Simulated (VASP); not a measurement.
# Li in VASP: further runs

Runs on Li. Level: PBEsol. Tasks: single point.

Everything below comes from runs of VASP 6.6.1. Logs are shortened: lines on timing, memory, paths and dates and some standing lists are left out, and cuts for length are marked.

## 1. The cell of the first run

Symmetry: R3m, No. 160, trigonal system. Conventional cell: a = 2.993 Å, b = 2.993 Å, c = 22.312 Å, α = 90.00°, β = 90.00°, γ = 120.00°. Li (site symmetry 3m) has 12 Li at 2.99 to 3.08 Å within 3.9 Å. Within 3.9 Å of Li (site symmetry 3m) lie 12 Li at 2.98 to 3.08 Å. Within 3.9 Å of Li (site symmetry 3m) lie 12 Li at 2.98 to 3.00 Å.

## 2. Single point, PBEsol (strained and its atoms moved)

The input, INCAR:

```
SYSTEM = Li
  ALGO = Fast
  EDIFF = 1E-7
  ENCUT = 520
  GGA = PS
  ISIF = 2
  ISMEAR = 0
  LASPH = .True.
  LCHARG = .False.
  LREAL = .False.
  LWAVE = .False.
  NBANDS = 12
  NELM = 100
  PREC = Accurate
  SIGMA = 0.1
```

The input, KPOINTS:

```
k-points
0
Gamma
  15 15 15
  0 0 0
```

The input, POSCAR:

```
Li
1.0
    1.4963710468      0.8639302267      7.4372169470
   -1.4963710468      0.8639302267      7.4372169470
    0.0000000000     -1.7278604534      7.4372169470
Li
3
Direct
    0.0015026479      0.0015026479      0.0015026479
    0.2202939488      0.2202939488      0.2202939488
    0.7782034033      0.7782034033      0.7782034033
```

Potentials or basis: VASP PAW PBE potentials, release 64 (Li_sv).

On the command line:

```sh
$ cat potpaw_PBE.64/Li_sv/POTCAR > POTCAR
$ mpirun -np 1 vasp_std > vasp.out
```

OUTCAR:

```text
SYSTEM = Li
   EDIFF = 1E-7
   ENCUT = 520
   GGA = PS
   ISIF = 2
   ISMEAR = 0
   LASPH = .True.
   LREAL = .False.
   NELM = 100
   PREC = Accurate

 ion  position               nearest neighbor table
   1  0.002  0.002  0.002-
   2  0.220  0.220  0.220-
   3  0.778  0.778  0.778-

  LATTYP: Found a trigonal (rhomboedric) cell.
 ALAT       =     7.6352928996
 COS(alpha) =     0.9231830278

  Lattice vectors:

 A1 = (   1.4963710468,   0.8639302267,   7.4372169470)
 A2 = (  -1.4963710468,   0.8639302267,   7.4372169470)
 A3 = (   0.0000000000,  -1.7278604534,   7.4372169470)

Analysis of symmetry for initial positions (statically):
=====================================================================
 Subroutine PRICEL returns:
 Original cell was already a primitive cell.

 Routine SETGRP: Setting up the symmetry group for a
 trigonal (rhombohedral) supercell.

 Subroutine GETGRP returns: Found  6 space group operations
 (whereof  6 operations were pure point group operations)
 out of a pool of 12 trial point group operations.

The static configuration has the point symmetry C_3v.

Analysis of symmetry for dynamics (positions and initial velocities):
=====================================================================
 Subroutine PRICEL returns:
 Original cell was already a primitive cell.

 Routine SETGRP: Setting up the symmetry group for a
 trigonal (rhombohedral) supercell.

 Subroutine GETGRP returns: Found  6 space group operations
 (whereof  6 operations were pure point group operations)
 out of a pool of 12 trial point group operations.

The dynamic configuration has the point symmetry C_3v.

 Subroutine INISYM returns: Found  6 space group operations
 (whereof  6 operations are pure point group operations),
 and found     1 'primitive' translations

----------------------------------------------------------------------------------------

                                     Primitive cell

  volume of cell :      57.6872

  direct lattice vectors                    reciprocal lattice vectors
     1.496371047  0.863930227  7.437216947     0.334141723  0.192916814  0.044819633
    -1.496371047  0.863930227  7.437216947    -0.334141723  0.192916814  0.044819633
     0.000000000 -1.727860453  7.437216947     0.000000000 -0.385833628  0.044819633

  length of vectors
     7.635292900  7.635292900  7.635292900     0.388428098  0.388428098  0.388428098

  position of ions in fractional coordinates (direct lattice)
[... 93 lines left out ...]
   NUPDOWN=      -1.0000    fix difference up-down
   EMIN   =  10.00;   EMAX   =-10.00  energy-range for DOS
   EFERMI =   0.00;   METHOD = LEGACY
   ISMEAR =     0;   SIGMA  =   0.10  broadening in eV -4-tet -1-fermi 0-gaus
   EFERMI_NEDOS =   21; number of points for ismear=-14 and -15
   IALGO  =     68    algorithm
   IMIX   =      4    mixing-type and parameters
     AMIX     =   0.40;   BMIX     =  1.00
     AMIX_MAG =   1.60;   BMIX_MAG =  1.00
  volume/ion in A,a.u.               =      19.23       129.76
  Fermi-wavevector in a.u.,A,eV,Ry     =   0.881311  1.665436 10.567765  0.776709
  Thomas-Fermi vector in A             =   2.001790
   LORBIT       =      0    0 simple, 1 ext, 2 COOP (PROOUT), +10 PAW based schemes
   GGA     = PS    functional components
   LHFCALC =     F    Hartree Fock is set to
   AEXX    =    0.0000 exact exchange contribution
   IVDW    =     0    specifies the selected vdW correction
   LEPSILON=     F    determine dielectric tensor
   LRPA    =     F    only Hartree local field effects (RPA)
 non-spin polarized calculation
 RMM-DIIS sequential band-by-band and
 Gauss-broadening in eV      SIGMA  =   0.10
  energy-cutoff  :      520.00
  volume of cell :       57.69
 maximum number of plane-waves:      1594
 NGX is ok and might be reduce to    60

 number of electron       8.9999999 magnetization

 Free energy of the ion-electron system (eV)
  ---------------------------------------------------
  ext. energy  EPLUGINS =         0.00000000
  ---------------------------------------------------
  free energy    TOTEN  =        -5.89082239 eV

  energy without entropy =       -5.88196074  energy(sigma->0) =       -5.88639157

 E-fermi :   0.7795     XC(G=0):  -7.1471

 val. band max:        0.7778800461   @ k =  -0.0667   0.3333   0.0667
 cond. band min:       0.7810282349   @ k =  -0.4667   0.1333   0.1333
 fundamental gap:      0.0031481888
 Fermi energy:         0.7795323737

 k-point     1 :       0.0000    0.0000    0.0000
  band No.  band energies     occupation
      1     -45.0623      2.00000
      2     -45.0466      2.00000
      3     -45.0022      2.00000
      4      -2.8457      2.00000
      5      -0.8993      2.00000
      6      -0.8911      2.00000
      7       6.4030      0.00000
      8       6.6373      0.00000
      9      14.2175      0.00000
     10      14.2175      0.00000
     11      14.4204      0.00000
     12      14.4204      0.00000
[... 331 lines left out ...]
 k-point    24 :       0.2000    0.1333    0.0000
  band No.  band energies     occupation
      1     -45.0571      2.00000
      2     -45.0424      2.00000
      3     -44.9980      2.00000
      4      -2.3128      2.00000
      5      -0.7596      2.00000
      6       0.0967      2.00000
      7       5.8848      0.00000
      8       7.7218      0.00000
      9      10.8233      0.00000
     10      11.2053      0.00000
     11      11.5484      0.00000
     12      12.8306      0.00000

 [... further k-points ...]

------------------------ aborting loop because EDIFF is reached ----------------------------------------

  FORCE on cell =-STRESS in cart. coord.  units (eV):
  Direction    XX          YY          ZZ          XY          YZ          ZX
  --------------------------------------------------------------------------------------
  -------------------------------------------------------------------------------------
  Total        0.2640500      0.2640500      0.1850218      0.0000000      0.0000000     -0.0000000
  in kB        7.3335977      7.3335977      5.1387079      0.0000000      0.0000000     -0.0000000
  external PRESSURE =       6.6019677 kB  Pullay stress =       0.0000000 kB

 VOLUME and BASIS-vectors are now :
 -----------------------------------------------------------------------------
  energy-cutoff  :      520.00
  volume of cell :       57.69
      direct lattice vectors                 reciprocal lattice vectors
     1.496371047  0.863930227  7.437216947     0.334141723  0.192916814  0.044819633
    -1.496371047  0.863930227  7.437216947    -0.334141723  0.192916814  0.044819633
     0.000000000 -1.727860453  7.437216947     0.000000000 -0.385833628  0.044819633

 POSITION                                       TOTAL-FORCE (eV/Angst)
 -----------------------------------------------------------------------------------
      0.00000      0.00000      0.03353         0.000000      0.000000     -0.072446
      0.00000      0.00000      4.91512         0.000000     -0.000000      0.096967
      0.00000      0.00000     17.36300         0.000000      0.000000     -0.024521
 -----------------------------------------------------------------------------------
    total drift:                                0.000000     -0.000000     -0.000131

  FREE ENERGIE OF THE ION-ELECTRON SYSTEM (eV)
  ---------------------------------------------------
  free  energy   TOTEN  =        -5.8908223877 eV

  energy  without entropy=       -5.8819607431  energy(sigma->0) =       -5.88639157
```

OSZICAR:

```text
N       E                     dE             d eps       ncg     rms          rms(c)
DAV:   1     0.261423143476E+02    0.26142E+02   -0.35194E+03  8256   0.660E+02
DAV:   2    -0.851673054858E-01   -0.26227E+02   -0.25460E+02  9816   0.151E+02
DAV:   3    -0.580003790458E+01   -0.57149E+01   -0.56661E+01 15632   0.387E+01
[... 11 lines left out ...]
RMM:  15    -0.589082457653E+01    0.11160E-05   -0.41367E-07 12038   0.328E-03    0.132E-02
RMM:  16    -0.589082286097E+01    0.17156E-05   -0.35626E-07 12902   0.451E-03    0.476E-03
RMM:  17    -0.589082266766E+01    0.19331E-06   -0.10920E-07  9801   0.308E-03    0.322E-03
RMM:  18    -0.589082247010E+01    0.19756E-06   -0.14955E-07 10704   0.322E-03    0.142E-03
RMM:  19    -0.589082238769E+01    0.82412E-07   -0.35247E-08  9440   0.246E-03
   1 F= -.58908224E+01 E0= -.58863916E+01  d E =-.886164E-02
```

stdout:

```text
POSCAR found type information on POSCAR Li
 POSCAR found :  1 types and       3 ions
 scaLAPACK will be used
 -----------------------------------------------------------------------------
|                                                                             |
|                                                                             |
|     You enforced a specific xc type in the INCAR file but a different       |
|     I HOPE YOU KNOW WHAT YOU ARE DOING!                                     |
|                                                                             |
 -----------------------------------------------------------------------------

 LDA part: xc-table for (Slater+PW92), standard interpolation
 POSCAR, INCAR and KPOINTS ok, starting setup
 FFT: planning ... GRIDC
 FFT: planning ... GRID_SOFT
 FFT: planning ... GRID
 WAVECAR not read
 entering main loop
WARNING in EDDRMM: call to ZHEGV failed, returncode =   6  3      4
WARNING in EDDRMM: call to ZHEGV failed, returncode =   6  3      4
WARNING in EDDRMM: call to ZHEGV failed, returncode =   8  4      9
WARNING in EDDRMM: call to ZHEGV failed, returncode =   8  4      4
WARNING in EDDRMM: call to ZHEGV failed, returncode =   6  3      7
WARNING in EDDRMM: call to ZHEGV failed, returncode =   6  3      7
WARNING in EDDRMM: call to ZHEGV failed, returncode =   6  3      7
WARNING in EDDRMM: call to ZHEGV failed, returncode =   8  4     11
WARNING in EDDRMM: call to ZHEGV failed, returncode =   6  3      8
WARNING in EDDRMM: call to ZHEGV failed, returncode =   8  4     11
WARNING in EDDRMM: call to ZHEGV failed, returncode =   6  3      7
WARNING in EDDRMM: call to ZHEGV failed, returncode =   8  4     12
```

Run time: 31 min. Hardware: 1 thread of Intel Xeon Platinum 8375C at 2.90GHz (Ice Lake), shared host; peak memory 0.53 GiB.

Results:

| Quantity | Value |
| --- | --- |
| Free energy | -5.8908 eV |
| Largest force | 0.097 eV/Å |
| Band gap on the k mesh | zero (an odd number of electrons rules out a gap without spin polarisation) |

Forces on the atoms (eV/Å):
```
Li   0.000  0.000 -0.072
Li   0.000  0.000  0.097
Li   0.000  0.000 -0.025
```

Caveat: the cell differs from its parent crystal (strained and its atoms moved); the cutoff is under 1.25 times the usual one of these potentials, so pressure, stress and relaxed cells hold a basis-set (Pulay) error; the PAW data sets were made with another functional, which shifts forces and pressure a little.

## 3. Single point, PBEsol (strained)

The input, INCAR:

```
  ALGO = Fast
  EDIFF = 1E-6
  ENCUT = 520
  GGA = PS
  ISIF = 2
  ISMEAR = 0
  LASPH = T
  LCHARG = F
  LREAL = F
  LWAVE = F
  NBANDS = 12
  NELM = 80
  PREC = Accurate
  SIGMA = 0.1
```

The input, KPOINTS:

```
k-points
0
Gamma
  15 15 15
```

The input, POSCAR:

```
Li
1.0
    1.5707484822      0.9068720590      7.2321051980
   -1.5707484822      0.9068720590      7.2321051980
    0.0000000000     -1.8137441181      7.2321051980
Li
3
Direct
    0.0000000000      0.0000000000      0.0000000000
    0.2273799704      0.2273799704      0.2273799704
    0.7726200296      0.7726200296      0.7726200296
```

Potentials or basis: VASP PAW PBE potentials, release 64 (Li_sv).

On the command line:

```sh
$ cat potpaw_PBE.64/Li_sv/POTCAR > POTCAR
$ mpirun -np 1 vasp_std > vasp.out
```

Wall time 17 min (1 thread of Intel Xeon Platinum 8375C at 2.90GHz (Ice Lake), shared host); peak memory 0.51 GiB.

The run converged. Its results:

* Free energy: -5.8694 eV
* Largest force: 0.213 eV/Å
* Band gap on the k mesh: zero (an odd number of electrons rules out a gap without spin polarisation)

Forces on the atoms (eV/Å):
```
Li   0.000  0.000  0.000
Li   0.000  0.000 -0.213
Li   0.000  0.000  0.213
```

Levels at points of the mesh, in eV from the Fermi level:
```
           k point  band 2  band 3  band 4  band 5  band 6  band 7  band 8  band 9
(0.00, 0.00, 0.00)  -45.96  -45.82   -3.51   -1.38   -1.37    6.07    6.77   12.05
```

Caveat: the cell differs from its parent crystal (strained); the cutoff is under 1.25 times the usual one of these potentials, so pressure, stress and relaxed cells hold a basis-set (Pulay) error; the PAW data sets were made with another functional, which shifts forces and pressure a little.

## 4. Single point, PBEsol (strained)

The input, INCAR:

```
SYSTEM = Li
PREC = Accurate
ENCUT = 520
EDIFF = 1E-7
ISMEAR = 0
SIGMA = 0.1
LREAL = .False.
LASPH = .True.
NELM = 80
ALGO = Fast
ISIF = 2
LWAVE = .False.
LCHARG = .False.
GGA = PS
NBANDS = 12
```

The input, KPOINTS:

```
Automatic mesh
0
Gamma
  15 15 15
  0 0 0
```

The input, POSCAR:

```
Li
1.0
    1.5146514296      0.8744844106      8.0958055040
   -1.5146514296      0.8744844106      8.0958055040
    0.0000000000     -1.7489688213      8.0958055040
Li
3
Direct
    0.0000000000      0.0000000000      0.0000000000
    0.2203860089      0.2203860089      0.2203860089
    0.7796139911      0.7796139911      0.7796139911
```

On the command line:

```sh
$ cat potpaw_PBE.64/Li_sv/POTCAR > POTCAR
$ mpirun -np 1 vasp_std > vasp.out
```

It took 45 min on 1 thread of Intel Xeon Platinum 8375C at 2.90GHz (Ice Lake), shared host; peak memory 0.61 GiB.

Results (log left out):

```
Free energy            : -5.8718 eV
Largest force          : 0.069 eV/Å
Band gap on the k mesh : zero (an odd number of electrons rules out a gap without spin polarisation)
```

Forces in eV/Å, atoms in the order of the input:
```
Li   0.000  0.000  0.000
Li   0.000  0.000  0.069
Li   0.000  0.000 -0.069
```

Levels at points of the mesh, in eV from the Fermi level:
```csv
k point,band 1,band 2,band 3,band 4,band 5,band 6,band 7,band 8,band 9,band 10
"(0.00, 0.00, 0.00)",-46.08,-46.03,-46.02,-3.50,-1.81,-1.79,4.34,4.54,12.30,13.23
```

Caveat: the cell differs from its parent crystal (strained); the cutoff is under 1.25 times the usual one of these potentials, so pressure, stress and relaxed cells hold a basis-set (Pulay) error; the PAW data sets were made with another functional, which shifts forces and pressure a little.

(Part 1 of 2 ends here.)
